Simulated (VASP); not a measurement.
# BaZrS3 (Pnma) in VASP: single point with PBE

Aim: the single point of BaZrS3 with PBE.

Everything below comes from runs of VASP 6.6.1. Logs are shortened: lines on timing, memory, paths and dates and some standing lists are left out, and cuts for length are marked.

## Step 1: The cell of the first run

The structure is orthorhombic, space group Pnma (No. 62). Conventional cell: a = 7.130 Å, b = 10.030 Å, c = 7.036 Å, α = 90.00°, β = 90.00°, γ = 90.00°. Within 4.2 Å of Ba (site symmetry m) lie 10 S at 3.17 to 3.97 Å and 2 Zr at 4.09 Å. Zr (site symmetry -1) has 6 S at 2.55 to 2.56 Å within 3.4 Å. Within 3.4 Å of S (site symmetry m) lie 2 Zr at 2.55 Å and 2 Ba at 3.17 to 3.23 Å. S (site symmetry 1) has 2 Zr at 2.55 to 2.56 Å and 1 Ba at 3.18 Å within 3.4 Å.

## Step 2: Single point, PBE

INCAR reads:

```
SYSTEM = BaZrS3
  PREC = Accurate
  ENCUT = 500
  EDIFF = 1E-6
  ISMEAR = -1
  SIGMA = 0.02
  LREAL = .False.
  LASPH = .True.
  NELM = 120
  ALGO = Normal
  ISIF = 2
  LWAVE = .False.
  LCHARG = .True.
  GGA = PE
  LVHAR = .True.
  NBANDS = 96
  GGA_COMPAT = .False.
  KPAR = 4
```

KPOINTS reads:

```
Automatic mesh
0
Gamma
  4 4 4
  0 0 0
```

POSCAR reads:

```
BaZrS3
1.0
    7.1303091886      0.0000000000      0.0000000000
    0.0000000000     10.0297760402      0.0000000000
    0.0000000000      0.0000000000      7.0357836162
Ba Zr S
4 4 12
Direct
    0.0468708186      0.2500000000      0.0099048991
    0.4531291814      0.7500000000      0.5099048991
    0.5468708186      0.2500000000      0.4900951009
    0.9531291814      0.7500000000      0.9900951009
    0.0000000000      0.0000000000      0.5000000000
    0.5000000000      0.0000000000      0.0000000000
    0.5000000000      0.5000000000      0.0000000000
    0.0000000000      0.5000000000      0.5000000000
    0.9941874504      0.2500000000      0.5629070195
    0.5058125496      0.7500000000      0.0629070195
    0.4941874504      0.2500000000      0.9370929805
    0.0058125496      0.7500000000      0.4370929805
    0.2113102561      0.9671303266      0.7886375955
    0.2886897439      0.0328696734      0.2886375955
    0.7113102561      0.5328696734      0.7113624045
    0.7886897439      0.4671303266      0.2113624045
    0.7886897439      0.0328696734      0.2113624045
    0.7113102561      0.9671303266      0.7113624045
    0.2886897439      0.4671303266      0.2886375955
    0.2113102561      0.5328696734      0.7886375955
```

Potentials or basis: VASP PAW PBE potentials, release 64 (Ba_sv, Zr_sv, S).

The run is started by

```sh
> cat potpaw_PBE.64/Ba_sv/POTCAR potpaw_PBE.64/Zr_sv/POTCAR potpaw_PBE.64/S/POTCAR > POTCAR
> mpirun -np 4 vasp_std > vasp.out
```

OUTCAR:

```text
SYSTEM = BaZrS3
   PREC = Accurate
   ENCUT = 500
   EDIFF = 1E-6
   ISMEAR = -1
   LREAL = .False.
   LASPH = .True.
   NELM = 120
   ISIF = 2
   GGA = PE

 ion  position               nearest neighbor table
   1  0.047  0.250  0.010-   9 3.17  16 3.18  17 3.18  11 3.23  14 3.40  19 3.40  13 3.44  20 3.44
                             6 4.09   7 4.09   5 4.28   8 4.28
   2  0.453  0.750  0.510-  10 3.17  15 3.18  18 3.18  12 3.23  13 3.40  20 3.40  19 3.44  14 3.44
                             5 4.09   8 4.09   7 4.28   6 4.28
   3  0.547  0.250  0.490-  11 3.17  14 3.18  19 3.18   9 3.23  17 3.40  16 3.40  18 3.44  15 3.44
                             5 4.09   8 4.09   7 4.28   6 4.28
   4  0.953  0.750  0.990-  12 3.17  13 3.18  20 3.18  10 3.23  18 3.40  15 3.40  16 3.44  17 3.44
                             6 4.09   7 4.09   5 4.28   8 4.28
   5  0.000  0.000  0.500-   9 2.55  12 2.55  13 2.55  17 2.55  14 2.56  18 2.56   2 4.09   3 4.09
                             1 4.28   4 4.28
   6  0.500  0.000  0.000-  10 2.55  11 2.55  14 2.55  18 2.55  17 2.56  13 2.56   1 4.09   4 4.09
                             3 4.28   2 4.28
   7  0.500  0.500  0.000-  10 2.55  11 2.55  15 2.55  19 2.55  16 2.56  20 2.56   1 4.09   4 4.09
                             3 4.28   2 4.28
   8  0.000  0.500  0.500-   9 2.55  12 2.55  16 2.55  20 2.55  19 2.56  15 2.56   2 4.09   3 4.09
                             1 4.28   4 4.28
   9  0.994  0.250  0.563-   5 2.55   8 2.55   1 3.17   3 3.23
  10  0.506  0.750  0.063-   6 2.55   7 2.55   2 3.17   4 3.23
  11  0.494  0.250  0.937-   6 2.55   7 2.55   3 3.17   1 3.23
  12  0.006  0.750  0.437-   5 2.55   8 2.55   4 3.17   2 3.23
  13  0.211  0.967  0.789-   5 2.55   6 2.56   4 3.18   2 3.40   1 3.44
  14  0.289  0.033  0.289-   6 2.55   5 2.56   3 3.18   1 3.40   2 3.44
  15  0.711  0.533  0.711-   7 2.55   8 2.56   2 3.18   4 3.40   3 3.44
  16  0.789  0.467  0.211-   8 2.55   7 2.56   1 3.18   3 3.40   4 3.44
  17  0.789  0.033  0.211-   5 2.55   6 2.56   1 3.18   3 3.40   4 3.44
  18  0.711  0.967  0.711-   6 2.55   5 2.56   2 3.18   4 3.40   3 3.44
  19  0.289  0.467  0.289-   7 2.55   8 2.56   3 3.18   1 3.40   2 3.44
  20  0.211  0.533  0.789-   8 2.55   7 2.56   4 3.18   2 3.40   1 3.44

  LATTYP: Found a simple orthorhombic cell.
 ALAT       =     7.0357836162
 B/A-ratio  =     1.0134349743
 C/A-ratio  =     1.4255378771

  Lattice vectors:

 A1 = (   0.0000000000,   0.0000000000,   7.0357836162)
 A2 = (   7.1303091886,   0.0000000000,   0.0000000000)
 A3 = (   0.0000000000,  10.0297760402,   0.0000000000)

Analysis of symmetry for initial positions (statically):
=====================================================================
 Subroutine PRICEL returns:
 Original cell was already a primitive cell.

 Routine SETGRP: Setting up the symmetry group for a
 simple orthorhombic supercell.

 Subroutine GETGRP returns: Found  8 space group operations
 (whereof  2 operations were pure point group operations)
 out of a pool of  8 trial point group operations.

The static configuration has the point symmetry S_2 .
 The point group associated with its full space group is D_2h.

Analysis of symmetry for dynamics (positions and initial velocities):
=====================================================================
 Subroutine PRICEL returns:
 Original cell was already a primitive cell.

 Routine SETGRP: Setting up the symmetry group for a
 simple orthorhombic supercell.

 Subroutine GETGRP returns: Found  8 space group operations
 (whereof  2 operations were pure point group operations)
 out of a pool of  8 trial point group operations.

The dynamic configuration has the point symmetry S_2 .
 The point group associated with its full space group is D_2h.

 Subroutine INISYM returns: Found  8 space group operations
 (whereof  2 operations are pure point group operations),
 and found     1 'primitive' translations

----------------------------------------------------------------------------------------

                                     Primitive cell

  volume of cell :     503.1669

  direct lattice vectors                    reciprocal lattice vectors
     7.130309189  0.000000000  0.000000000     0.140246373  0.000000000  0.000000000
     0.000000000 10.029776040  0.000000000     0.000000000  0.099703124  0.000000000
     0.000000000  0.000000000  7.035783616     0.000000000  0.000000000  0.142130579

  length of vectors
     7.130309189 10.029776040  7.035783616     0.140246373  0.099703124  0.142130579

  position of ions in fractional coordinates (direct lattice)
     0.046870819  0.250000000  0.009904899
     0.453129181  0.750000000  0.509904899
[... 53 lines left out ...]
     0.035061593  0.000000000  0.000000000     0.250000000  0.000000000  0.000000000
     0.000000000  0.024925781  0.000000000     0.000000000  0.250000000  0.000000000
     0.000000000  0.000000000  0.035532645     0.000000000  0.000000000  0.250000000

  Length of vectors
     0.035061593  0.024925781  0.035532645

  Shift w.r.t. Gamma in fractional coordinates (k-lattice)
     0.000000000  0.000000000  0.000000000

 Subroutine IBZKPT returns following result:
 ===========================================

 Found     27 irreducible k-points:

 Following reciprocal coordinates:
            Coordinates               Weight
  0.000000  0.000000  0.000000      1.000000
  0.250000  0.000000  0.000000      2.000000
  0.500000  0.000000  0.000000      1.000000
  0.000000  0.250000  0.000000      2.000000
  0.250000  0.250000  0.000000      4.000000
  0.500000  0.250000  0.000000      2.000000
[... 16 lines left out ...]
  0.250000  0.250000  0.500000      4.000000
  0.500000  0.250000  0.500000      2.000000
 [... further k-points ...]
   k-points           NKPTS =     27   k-points in BZ     NKDIM =     27   number of bands    NBANDS=     96
   number of dos      NEDOS =    301   number of ions     NIONS =     20
   total plane-waves  NPLWV = 233280
   dimension x,y,z NGX =    54 NGY =   80 NGZ =   54
   dimension x,y,z NGXF=   108 NGYF=  160 NGZF=  108
   ions per type =               4   4  12
   NGX,Y,Z   is equivalent  to a cutoff of  12.59, 13.26, 12.76 a.u.
   NGXF,Y,Z  is equivalent  to a cutoff of  25.18, 26.52, 25.52 a.u.
 SYSTEM =  BaZrS3
   PREC   = accura    normal or accurate (medium, high low for compatibility)
   ISTART =      0    job   : 0-new  1-cont  2-samecut
   ICHARG =      2    charge: 1-file 2-atom 10-const
   ISPIN  =      1    spin polarized calculation?
   LNONCOLLINEAR =      F non collinear calculations
   LSORBIT =      F    spin-orbit coupling
   LASPH  =      T    aspherical Exc in radial PAW
   ENCUT  =  500.0 eV  36.75 Ry    6.06 a.u.  13.00 18.29 12.83*2*pi/ulx,y,z
   NELM   =    120;   NELMIN=  2; NELMDL= -5     # of ELM steps
   EDIFF  = 0.1E-05   stopping-criterion for ELM
   LREAL  =      F    real-space projection
   EDIFFG = 0.1E-04   stopping-criterion for IOM
   NSW    =      0    number of steps for IOM
   IBRION =     -1    ionic relax: 0-MD 1-quasi-New 2-CG
   NFREE  =      0    steps in history (QN), initial steepest desc. (CG)
   ISIF   =      2    stress and relaxation
   ISYM   =      2    0-nonsym 1-usesym 2-fastsym
   POTIM  = 0.5000    time-step for ionic-motion
   TEBEG  =    0.0;   TEEND  =   0.0 temperature during run
   PSTRESS=    0.0 pullay stress
   NELECT =     160.0000    total number of electrons
   NUPDOWN=      -1.0000    fix difference up-down
   EMIN   =  10.00;   EMAX   =-10.00  energy-range for DOS
   EFERMI =   0.00;   METHOD = LEGACY
   ISMEAR =    -1;   SIGMA  =   0.02  broadening in eV -4-tet -1-fermi 0-gaus
   EFERMI_NEDOS =   21; number of points for ismear=-14 and -15
   IALGO  =     38    algorithm
   IMIX   =      4    mixing-type and parameters
     AMIX     =   0.40;   BMIX     =  1.00
     AMIX_MAG =   1.60;   BMIX_MAG =  1.00
  volume/ion in A,a.u.               =      25.16       169.78
  Fermi-wavevector in a.u.,A,eV,Ry     =   1.117405  2.111590 16.988167  1.248595
  Thomas-Fermi vector in A             =   2.254028
   LORBIT       =      0    0 simple, 1 ext, 2 COOP (PROOUT), +10 PAW based schemes
   GGA     = PE    functional components
   LHFCALC =     F    Hartree Fock is set to
   AEXX    =    0.0000 exact exchange contribution
   IVDW    =     0    specifies the selected vdW correction
   LEPSILON=     F    determine dielectric tensor
   LRPA    =     F    only Hartree local field effects (RPA)
 non-spin polarized calculation
  energy-cutoff  :      500.00
  volume of cell :      503.17
 maximum number of plane-waves:     12826
 NGX is ok and might be reduce to    54
   NGX = 27   NGY = 37   NGZ = 25

 number of electron     160.0000005 magnetization

 Free energy of the ion-electron system (eV)
  ---------------------------------------------------
  ext. energy  EPLUGINS =         0.00000000
  ---------------------------------------------------
  free energy    TOTEN  =      -127.85640077 eV

  energy without entropy =     -127.85640077  energy(sigma->0) =     -127.85640077

 E-fermi :   4.2545     XC(G=0):  -9.4606

 val. band max:        3.6860513551   @ k =   0.0000   0.0000   0.0000
 cond. band min:       4.7228725171   @ k =   0.0000   0.0000   0.0000
 fundamental gap:      1.0368211620
 Fermi energy:         4.2545364835

 k-point     1 :       0.0000    0.0000    0.0000
  band No.  band energies     occupation
      1     -45.2094      2.00000
      2     -45.2092      2.00000
      3     -45.2090      2.00000
      4     -45.2088      2.00000
      5     -23.2530      2.00000
      6     -23.2500      2.00000
[... 2269 lines left out ...]
     91       6.9298      0.00000
     92       6.9298      0.00000

 [... further k-points ...]

 [bands above 92 left out]

------------------------ aborting loop because EDIFF is reached ----------------------------------------

  FORCE on cell =-STRESS in cart. coord.  units (eV):
  Direction    XX          YY          ZZ          XY          YZ          ZX
  --------------------------------------------------------------------------------------
  -------------------------------------------------------------------------------------
  Total        2.1705821      1.8210542      2.0920899      0.0000000      0.0000000     -0.0000000
  in kB        6.9115385      5.7985763      6.6616046      0.0000000      0.0000000     -0.0000000
  external PRESSURE =       6.4572398 kB  Pullay stress =       0.0000000 kB

 VOLUME and BASIS-vectors are now :
 -----------------------------------------------------------------------------
  energy-cutoff  :      500.00
  volume of cell :      503.17
      direct lattice vectors                 reciprocal lattice vectors
     7.130309189  0.000000000  0.000000000     0.140246373  0.000000000  0.000000000
     0.000000000 10.029776040  0.000000000     0.000000000  0.099703124  0.000000000
     0.000000000  0.000000000  7.035783616     0.000000000  0.000000000  0.142130579

 POSITION                                       TOTAL-FORCE (eV/Angst)
 -----------------------------------------------------------------------------------
      0.33420      2.50744      0.06969         0.020909      0.000000      0.006824
      3.23095      7.52233      3.58758        -0.020909      0.000000      0.006824
      3.89936      2.50744      3.44820         0.020909      0.000000     -0.006824
      6.79611      7.52233      6.96609        -0.020909      0.000000     -0.006824
      0.00000      0.00000      3.51789         0.000000      0.000000     -0.000000
      3.56515      0.00000      0.00000         0.000000      0.000000     -0.000000
[... 12 lines left out ...]
      2.05845      4.68521      2.03079        -0.008166      0.001087     -0.002829
      1.50671      5.34456      5.54868         0.008166     -0.001087     -0.002829
 -----------------------------------------------------------------------------------
    total drift:                               -0.000000      0.000000      0.000000

  FREE ENERGIE OF THE ION-ELECTRON SYSTEM (eV)
  ---------------------------------------------------
  free  energy   TOTEN  =      -127.8564007715 eV

  energy  without entropy=     -127.8564007715  energy(sigma->0) =     -127.85640077
```

Wall time 6.6 min (4 MPI ranks of AMD EPYC 7R13 (Zen 3), shared host); peak memory 1.1 GiB.

What came out:

```yaml
Free_energy: -127.8564 eV
Pressure: 0.6 GPa
Largest_force: 0.022 eV/Å
Band_gap_on_the_k_mesh: 1.04 eV, direct
```

Forces on the atoms (eV/Å):
```
Ba   0.021  0.000  0.007
Ba  -0.021  0.000  0.007
Ba   0.021  0.000 -0.007
Ba  -0.021  0.000 -0.007
Zr   0.000  0.000  0.000
Zr   0.000  0.000  0.000
Zr   0.000  0.000  0.000
Zr   0.000  0.000  0.000
S    0.006  0.000 -0.011
S   -0.006  0.000 -0.011
S    0.006  0.000  0.011
S   -0.006  0.000  0.011
S    0.008  0.001 -0.003
S   -0.008 -0.001 -0.003
S    0.008 -0.001  0.003
S   -0.008  0.001  0.003
S   -0.008 -0.001  0.003
S    0.008  0.001  0.003
S   -0.008  0.001 -0.003
S    0.008 -0.001 -0.003
```

Levels at points of the mesh, in eV from the valence-band top:
| k point | band 78 | band 79 | band 80 | band 81 | band 82 | band 83 |
| --- | --- | --- | --- | --- | --- | --- |
| (0.00, 0.00, 0.00) | -0.05 | -0.03 | 0.00 | 1.04 | 1.12 | 1.18 |
| (0.50, 0.00, 0.00) | -0.51 | -0.23 | -0.23 | 2.05 | 2.05 | 2.19 |
| (0.00, 0.50, 0.00) | -0.26 | -0.20 | -0.20 | 1.21 | 1.21 | 2.06 |
| (0.50, 0.50, 0.00) | -0.33 | -0.33 | -0.33 | 2.43 | 2.43 | 2.43 |
| (0.00, 0.00, 0.50) | -0.46 | -0.29 | -0.29 | 2.10 | 2.10 | 2.20 |
| (0.50, 0.00, 0.50) | -0.36 | -0.04 | -0.04 | 1.16 | 1.16 | 2.50 |
| (0.00, 0.50, 0.50) | -0.36 | -0.29 | -0.29 | 2.38 | 2.38 | 2.40 |
| (0.50, 0.50, 0.50) | -0.36 | -0.36 | -0.36 | 2.19 | 2.19 | 2.19 |

Caveat: spin-orbit coupling is left out, which moves the levels of the heavy elements.
